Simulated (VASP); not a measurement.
# InAs (P-6m2) in VASP: further runs

Aim: see how the results for InAs move with the level of theory and the settings. Levels: PBEsol-based global hybrid with 25 % exact exchange, B3LYP, HF. Tasks: relaxation of cell and atoms, single point.

All numbers are computed with VASP 6.6.1; they aren't measurements. Logs are shortened: lines on timing, memory, paths and dates and some standing lists are left out, and cuts for length are marked.

## (1) The cell of the first run

Symmetry: P-6m2, No. 187, hexagonal system. The conventional cell has a = 4.731 Å, b = 4.731 Å, c = 2.911 Å, α = 90.00°, β = 90.00°, γ = 120.00°. Within 3.6 Å of In (site symmetry -6m2) lie 3 As at 2.73 Å and 2 In at 2.91 Å. Within 3.6 Å of As (site symmetry -6m2) lie 3 In at 2.73 Å and 2 As at 2.91 Å.

## (2) Relaxation of cell and atoms, PBEsol-based global hybrid with 25 % exact exchange

POSCAR

```
InAs
1.0
    4.7312200000      0.0000000000      0.0000000000
   -2.3656100000      4.0973600000      0.0000000000
    0.0000000000      0.0000000000      2.9108900000
In As
1 1
Direct
    0.0000000000      0.0000000000      0.0000000000
    0.6666700000      0.3333300000      0.0000000000
```

INCAR.step1

```
ALGO = Normal
EDIFF = 1E-5
ENCUT = 600
GGA = PE
ISMEAR = -1
KPAR = 2
LASPH = True
LCHARG = False
LREAL = False
LWAVE = True
NBANDS = 16
NELM = 80
PREC = Accurate
SIGMA = 0.05
```

INCAR.step2

```
AEXX = 0.25
ALGO = Normal
EDIFF = 1E-7
EDIFFG = -0.01
ENCUT = 600
GGA = PS
IBRION = 2
ISIF = 3
ISMEAR = -1
ISTART = 1
KPAR = 2
LASPH = True
LCHARG = False
LHFCALC = True
LREAL = False
LWAVE = False
NELM = 80
NSW = 60
PREC = Accurate
PRECFOCK = Normal
SIGMA = 0.05
```

KPOINTS

```
k-points
0
Gamma
  4 4 5
```

Potentials or basis: VASP PAW PBE potentials, release 64 (In_d, As).

Command:

```console
cat potpaw_PBE.64/In_d/POTCAR potpaw_PBE.64/As/POTCAR > POTCAR
cp INCAR.step1 INCAR
mpirun -np 2 vasp_std > vasp.out
cp INCAR.step2 INCAR
mpirun -np 2 vasp_std > vasp.out
```

OUTCAR:

```text
AEXX = 0.25
   EDIFF = 1E-7
   EDIFFG = -0.01
   ENCUT = 600
   GGA = PS
   IBRION = 2
   ISIF = 3
   ISMEAR = -1
   ISTART = 1
   LASPH = True
   LHFCALC = True
   LREAL = False
   NELM = 80
   NSW = 60
   PREC = Accurate
   PRECFOCK = Normal

 ion  position               nearest neighbor table
   1  0.000  0.000  0.000-   2 2.73   2 2.73   2 2.73
   2  0.667  0.333  0.000-   1 2.73   1 2.73   1 2.73

  LATTYP: Found a hexagonal cell.
 ALAT       =     4.7312200000
 C/A-ratio  =     0.6152514573

  Lattice vectors:

 A1 = (   4.7312200000,   0.0000000000,   0.0000000000)
 A2 = (  -2.3656100000,   4.0973600000,   0.0000000000)
 A3 = (   0.0000000000,   0.0000000000,   2.9108900000)

Analysis of symmetry for initial positions (statically):
=====================================================================
 Subroutine PRICEL returns:
 Original cell was already a primitive cell.

 Routine SETGRP: Setting up the symmetry group for a
 hexagonal supercell.

 Subroutine GETGRP returns: Found  4 space group operations
 (whereof  4 operations were pure point group operations)
 out of a pool of 24 trial point group operations.

The static configuration has the point symmetry C_2v.

Analysis of symmetry for dynamics (positions and initial velocities):
=====================================================================
 Subroutine PRICEL returns:
 Original cell was already a primitive cell.

 Routine SETGRP: Setting up the symmetry group for a
 hexagonal supercell.

 Subroutine GETGRP returns: Found  4 space group operations
 (whereof  4 operations were pure point group operations)
 out of a pool of 24 trial point group operations.

The dynamic configuration has the point symmetry C_2v.

 Subroutine INISYM returns: Found  4 space group operations
 (whereof  4 operations are pure point group operations),
 and found     1 'primitive' translations

----------------------------------------------------------------------------------------

                                     Primitive cell

  volume of cell :      56.4291

  direct lattice vectors                    reciprocal lattice vectors
     4.731220000  0.000000000  0.000000000     0.211361974  0.122029795  0.000000000
    -2.365610000  4.097360000  0.000000000     0.000000000  0.244059590  0.000000000
     0.000000000  0.000000000  2.910890000     0.000000000  0.000000000  0.343537544

  length of vectors
     4.731220000  4.731222848  2.910890000     0.244059737  0.244059590  0.343537544

  position of ions in fractional coordinates (direct lattice)
     0.000000000  0.000000000  0.000000000
     0.666670000  0.333330000  0.000000000

  ion indices of the primitive-cell ions
   primitive index   ion index
                 1           1
                 2           2

----------------------------------------------------------------------------------------

 KPOINTS: k-points

Automatic generation of k-mesh.
 Grid dimensions read from file:
 generate k-points for:    4    4    5

 Generating k-lattice:

  Cartesian coordinates                     Fractional coordinates (reciprocal lattice)
     0.052840494  0.030507449  0.000000000     0.250000000  0.000000000  0.000000000
     0.000000000  0.061014897  0.000000000     0.000000000  0.250000000  0.000000000
     0.000000000  0.000000000  0.068707509     0.000000000  0.000000000  0.200000000

  Length of vectors
     0.061014934  0.061014897  0.068707509

  Shift w.r.t. Gamma in fractional coordinates (k-lattice)
     0.000000000  0.000000000  0.000000000

 Subroutine IBZKPT returns following result:
 ===========================================

 Found     21 irreducible k-points:

 Following reciprocal coordinates:
            Coordinates               Weight
  0.000000  0.000000  0.000000      1.000000
  0.250000 -0.000000  0.000000      4.000000
 -0.250000  0.250000  0.000000      2.000000
  0.500000 -0.000000  0.000000      2.000000
  0.500000  0.500000  0.000000      1.000000
  0.250000  0.250000  0.000000      2.000000
[... 13 lines left out ...]
  0.250000  0.250000  0.400000      4.000000
 -0.250000  0.500000  0.400000      8.000000
   k-points           NKPTS =     21   k-points in BZ     NKDIM =     80   number of bands    NBANDS=     13
   number of dos      NEDOS =    301   number of ions     NIONS =      2
   total plane-waves  NPLWV =  38400
   dimension x,y,z NGX =    40 NGY =   40 NGZ =   24
   dimension x,y,z NGXF=    80 NGYF=   80 NGZF=   48
   ions per type =               1   1
   NGX,Y,Z   is equivalent  to a cutoff of  14.06, 14.06, 13.71 a.u.
   NGXF,Y,Z  is equivalent  to a cutoff of  28.11, 28.11, 27.41 a.u.
 SYSTEM =  unknown system
   PREC   = accura    normal or accurate (medium, high low for compatibility)
   ISTART =      1    job   : 0-new  1-cont  2-samecut
   ICHARG =      0    charge: 1-file 2-atom 10-const
   ISPIN  =      1    spin polarized calculation?
   LNONCOLLINEAR =      F non collinear calculations
   LSORBIT =      F    spin-orbit coupling
   LASPH  =      T    aspherical Exc in radial PAW
   ENCUT  =  600.0 eV  44.10 Ry    6.64 a.u.   9.45  9.45  5.81*2*pi/ulx,y,z
   NELM   =     80;   NELMIN=  2; NELMDL=  0     # of ELM steps
   EDIFF  = 0.1E-06   stopping-criterion for ELM
   LREAL  =      F    real-space projection
   EDIFFG = -.1E-01   stopping-criterion for IOM
   NSW    =     60    number of steps for IOM
   IBRION =      2    ionic relax: 0-MD 1-quasi-New 2-CG
   NFREE  =      1    steps in history (QN), initial steepest desc. (CG)
   ISIF   =      3    stress and relaxation
   ISYM   =      3    0-nonsym 1-usesym 2-fastsym
   POTIM  = 0.5000    time-step for ionic-motion
   TEBEG  =    0.0;   TEEND  =   0.0 temperature during run
   PSTRESS=    0.0 pullay stress
   NELECT =      18.0000    total number of electrons
   NUPDOWN=      -1.0000    fix difference up-down
   EMIN   =  10.00;   EMAX   =-10.00  energy-range for DOS
   EFERMI =   0.00;   METHOD = LEGACY
   ISMEAR =    -1;   SIGMA  =   0.05  broadening in eV -4-tet -1-fermi 0-gaus
   EFERMI_NEDOS =   21; number of points for ismear=-14 and -15
   IALGO  =     38    algorithm
   IMIX   =      1    mixing-type and parameters
     AMIX     =   0.40;   BMIX     =  1.00
     AMIX_MAG =   1.60;   BMIX_MAG =  1.00
  volume/ion in A,a.u.               =      28.21       190.40
  Fermi-wavevector in a.u.,A,eV,Ry     =   1.118574  2.113798 17.023710  1.251207
  Thomas-Fermi vector in A             =   2.255206
   LORBIT       =      0    0 simple, 1 ext, 2 COOP (PROOUT), +10 PAW based schemes
   GGA     = PS    functional components
   LHFCALC =     T    Hartree Fock is set to
   PRECFOCK=normal    Normal, Fast or Accurate (Low or Medium for compatibility)
   ENCUT4O =  -1.0   cutoff for four orbital integrals eV
   NKREDX  =     1    reduce k-point grid by
   NKREDY  =     1    reduce k-point grid by
   NKREDZ  =     1    reduce k-point grid by
   AEXX    =    0.2500 exact exchange contribution
   HFSCREEN=    0.0000 screening length (either q_TF or 0.3 A-1)
   HFSCREENC=   0.0000 screening length for correlation (either q_TF or 0.3 A-1)
   ENCUTFOCK=  -1.0 apply spherical cutoff to Coloumb kernel
   IVDW    =     0    specifies the selected vdW correction
   LEPSILON=     F    determine dielectric tensor
   LRPA    =     F    only Hartree local field effects (RPA)
 conjugate gradient relaxation of ions
 non-spin polarized calculation
  energy-cutoff  :      600.00
  volume of cell :       56.43
 maximum number of plane-waves:      1908
 NGX is ok and might be reduce to    40

--------------------------------------- Ionic step        1  -------------------------------------------

 number of electron      17.9999998 magnetization

 Free energy of the ion-electron system (eV)
  ---------------------------------------------------
  ext. energy  EPLUGINS =         0.00000000
  ---------------------------------------------------
  free energy    TOTEN  =        -9.44039267 eV

  energy without entropy =       -9.43666281  energy(sigma->0) =       -9.43852774

 E-fermi :   4.4010     XC(G=0):  -7.3506

 val. band max:        4.3993726555   @ k =   0.2500   0.2500   0.4000
 cond. band min:       5.0018977210   @ k =   0.0000   0.0000   0.2000
 fundamental gap:      0.6025250655
 Fermi energy:         4.4009733386

 k-point     1 :       0.0000    0.0000    0.0000
  band No.  band energies     occupation
      1     -12.8389      2.00000
      2     -12.3787      2.00000
      3     -12.3785      2.00000
      4     -12.0828      2.00000
      5     -12.0824      2.00000
      6      -9.9837      2.00000
      7      -0.4407      2.00000
      8       0.9856      2.00000
      9       0.9902      2.00000
     10       7.1490      0.00000
     11       7.1524      0.00000
     12       9.4435      0.00000
     13      10.3984      0.00000

 k-point     2 :       0.2500   -0.0000    0.0000
  band No.  band energies     occupation
      1     -12.8221      2.00000
      2     -12.4284      2.00000
      3     -12.3590      2.00000
      4     -12.0845      2.00000
      5     -12.0828      2.00000
      6      -9.6234      2.00000
      7      -2.7889      2.00000
      8       0.4023      2.00000
      9       2.8875      2.00000
     10       7.2447      0.00000
     11       8.7857      0.00000
[... 542 lines left out ...]
 POSITION                                       TOTAL-FORCE (eV/Angst)
 -----------------------------------------------------------------------------------
      4.72919      0.00513      0.00000        -0.002689      0.001552      0.000000
      2.36819      1.36825      0.00000         0.002689     -0.001552      0.000000
 -----------------------------------------------------------------------------------
    total drift:                               -0.000223      0.000104      0.000000

  FREE ENERGIE OF THE ION-ELECTRON SYSTEM (eV)
  ---------------------------------------------------
  free  energy   TOTEN  =        -9.4820105922 eV

  energy  without entropy=       -9.4783137690  energy(sigma->0) =       -9.48016218

--------------------------------------- Ionic step        8  -------------------------------------------

 number of electron      18.0000000 magnetization

 Free energy of the ion-electron system (eV)
  ---------------------------------------------------
  ext. energy  EPLUGINS =         0.00000000
  ---------------------------------------------------
  free energy    TOTEN  =        -9.48202068 eV

  energy without entropy =       -9.47832495  energy(sigma->0) =       -9.48017281

 E-fermi :   4.8163     XC(G=0):  -7.4681

 val. band max:        4.8149157619   @ k =   0.2500   0.2500   0.4000
 cond. band min:       5.3487324257   @ k =  -0.2500   0.2500   0.4000
 fundamental gap:      0.5338166639
 Fermi energy:         4.8162526507

 k-point     1 :       0.0000    0.0000    0.0000
  band No.  band energies     occupation
      1     -12.7092      2.00000
      2     -12.0829      2.00000
      3     -12.0820      2.00000
      4     -11.7237      2.00000
      5     -11.7232      2.00000
      6      -9.9327      2.00000
      7      -0.4176      2.00000
      8       1.1137      2.00000
      9       1.1261      2.00000
     10       7.2619      0.00000
     11       7.3002      0.00000
     12      10.6150      0.00000
     13      10.8434      0.00000

 k-point     2 :       0.2500   -0.0000    0.0000
  band No.  band energies     occupation
      1     -12.6951      2.00000
      2     -12.1400      2.00000
      3     -12.0626      2.00000
      4     -11.7251      2.00000
      5     -11.7236      2.00000
      6      -9.5613      2.00000
      7      -2.7200      2.00000
      8       0.5324      2.00000
      9       2.9904      2.00000
     10       7.3887      0.00000
     11       8.9214      0.00000
[... 326 lines left out ...]
 POSITION                                       TOTAL-FORCE (eV/Angst)
 -----------------------------------------------------------------------------------
      4.72902      0.00514      0.00000        -0.001155      0.000667      0.000000
      2.36826      1.36813      0.00000         0.001155     -0.000667      0.000000
 -----------------------------------------------------------------------------------
    total drift:                                0.000067     -0.000063     -0.000000

  FREE ENERGIE OF THE ION-ELECTRON SYSTEM (eV)
  ---------------------------------------------------
  free  energy   TOTEN  =        -9.4820206778 eV

  energy  without entropy=       -9.4783249491  energy(sigma->0) =       -9.48017281

 reached required accuracy - stopping structural energy minimisation
```

It took 78 min on 2 MPI ranks of Intel Xeon Platinum 8488C (Sapphire Rapids), shared host; peak memory 0.22 GiB.

Results:

- Free energy: -9.4820 eV
- Relaxed volume: 27.13 Å³/atom
- Relaxed cell: a = 4.731 Å, b = 4.731 Å, c = 2.797 Å, α = 90.00°, β = 90.00°, γ = 119.90°
- Space group after relaxing (to 0.1 Å): P-6m2 (No. 187)
- Energy gained by relaxing: 20.8 meV/atom
- Ionic steps: 8
- Pressure after relaxing: 0.0 GPa
- Band gap on the k mesh: zero (bands 9 and 10 overlap by 2.63 eV)

The path:
| step | energy change (eV) | largest force (eV/Å) | pressure (GPa) | volume (Å³) |
| --- | --- | --- | --- | --- |
| 1 | 0.0000 | 0.0423 | -1.84 | 56.43 |
| 2 | -0.0397 | 0.0035 | 0.56 | 53.78 |
| 3 | -0.0416 | 0.0038 | 0.10 | 54.19 |
| 4 | -0.0416 | 0.0045 | 0.05 | 54.24 |
| 5 | -0.0416 | 0.0023 | -0.06 | 54.34 |
| 6 | -0.0416 | 0.0029 | -0.04 | 54.32 |
| 7 | -0.0416 | 0.0031 | -0.03 | 54.31 |
| 8 | -0.0416 | 0.0013 | 0.01 | 54.27 |

Final structure:
```xyz
2
Lattice="4.7307 0.0042 0.0000 -2.3617 4.0990 0.0000 0.0000 0.0000 2.7973" Properties=species:S:1:pos:R:3 pbc="T T T"
In    4.7290    0.0051    0.0000
As    2.3683    1.3681    0.0000
```

Caveat: the k points lie up to 0.45 Å⁻¹ apart in the final cell, too coarse for converged energies and pressures of a metal; the PAW data sets were made with another functional, which shifts forces and pressure a little; spin-orbit coupling is left out, which moves the levels of the heavy elements.

## (3) Relaxation of cell and atoms, B3LYP

POSCAR is that of step 2.

INCAR.step1

```
SYSTEM = InAs
ALGO = Normal ; EDIFF = 1E-5
ENCUT = 600 ; GGA = PE
ISMEAR = -1 ; KPAR = 2
LASPH = .TRUE. ; LCHARG = .FALSE.
LREAL = .FALSE. ; LWAVE = .TRUE.
NBANDS = 16 ; NELM = 80
PREC = Accurate ; SIGMA = 0.05
```

INCAR.step2

```
SYSTEM = InAs
AEXX = 0.2 ; AGGAC = 0.81
AGGAX = 0.72 ; ALDAC = 0.19
ALGO = Normal ; EDIFF = 1E-6
EDIFFG = -0.01 ; ENCUT = 600
GGA = B3 ; IBRION = 2
ISIF = 3 ; ISMEAR = -1
ISTART = 1 ; KPAR = 2
LASPH = .TRUE. ; LCHARG = .FALSE.
LHFCALC = .TRUE. ; LREAL = .FALSE.
LWAVE = .FALSE. ; NELM = 80
NSW = 60 ; PREC = Accurate
PRECFOCK = Normal ; SIGMA = 0.05
```

KPOINTS

```
k-points
0
G
  4 4 5
  0 0 0
```

Potentials or basis: VASP PAW PBE potentials, release 64 (In_d, As).

Command:

```console
cat potpaw_PBE.64/In_d/POTCAR potpaw_PBE.64/As/POTCAR > POTCAR
cp INCAR.step1 INCAR
mpirun -np 2 vasp_std > vasp.out
cp INCAR.step2 INCAR
mpirun -np 2 vasp_std > vasp.out
```

Wall time 78 min (2 MPI ranks of Intel Xeon Platinum 8488C (Sapphire Rapids), shared host); peak memory 0.21 GiB.

Results (log left out):

| Property | Result |
| --- | --- |
| Free energy | -7.3721 eV |
| Relaxed volume | 30.07 Å³/atom |
| Relaxed cell | a = 4.890 Å, b = 4.890 Å, c = 2.901 Å, α = 90.00°, β = 90.00°, γ = 119.89° |
| Space group after relaxing (to 0.1 Å) | P-6m2 (No. 187) |
| Energy gained by relaxing | 28.9 meV/atom |
| Ionic steps | 10 |
| Pressure after relaxing | 0.0 GPa |
| Band gap on the k mesh | zero (bands 9 and 10 overlap by 2.16 eV) |

The path:
```tsv
step	energy change (eV)	largest force (eV/Å)	pressure (GPa)	volume (Å³)
1	0.0000	0.0001	3.25	56.43
2	-0.0544	0.0034	-0.68	61.20
3	-0.0576	0.0304	-0.11	60.28
4	-0.0576	0.0306	-0.06	60.20
5	-0.0578	0.0071	0.04	60.08
6	-0.0578	0.0000	0.06	60.04
7	-0.0578	0.0026	0.07	60.05
8	-0.0578	0.0049	0.06	60.07
9	-0.0578	0.0068	0.04	60.07
10	-0.0578	0.0013	0.00	60.14
```

Final structure:
```
In As
1.0
     4.89005    0.00464    0.00000
    -2.44101    4.23723    0.00000
     0.00000    0.00000    2.90089
In As
1 1
Direct
  0.99978 0.00022 0.00000
  0.66689 0.33311 0.00000
```

Levels at points of the mesh, in eV from the Fermi level:
```
           k point  band 7  band 8  band 9  band 10  band 11  band 12
(0.00, 0.00, 0.00)   -5.29   -3.27   -3.26     2.42     2.45     4.94
(0.50, 0.00, 0.00)   -8.14   -4.12   -1.47     4.42     5.21     5.96
(0.50, 0.50, 0.00)   -8.15   -4.12   -1.48     4.44     5.21     5.95
```

Caveat: the k points lie up to 0.43 Å⁻¹ apart in the final cell, too coarse for converged energies and pressures of a metal; the PAW data sets were made with another functional, which shifts forces and pressure a little; spin-orbit coupling is left out, which moves the levels of the heavy elements.

(Part 1 of 2 ends here.)

The gap in the log of VASP goes by the Fermi energy; the results here count the filled bands.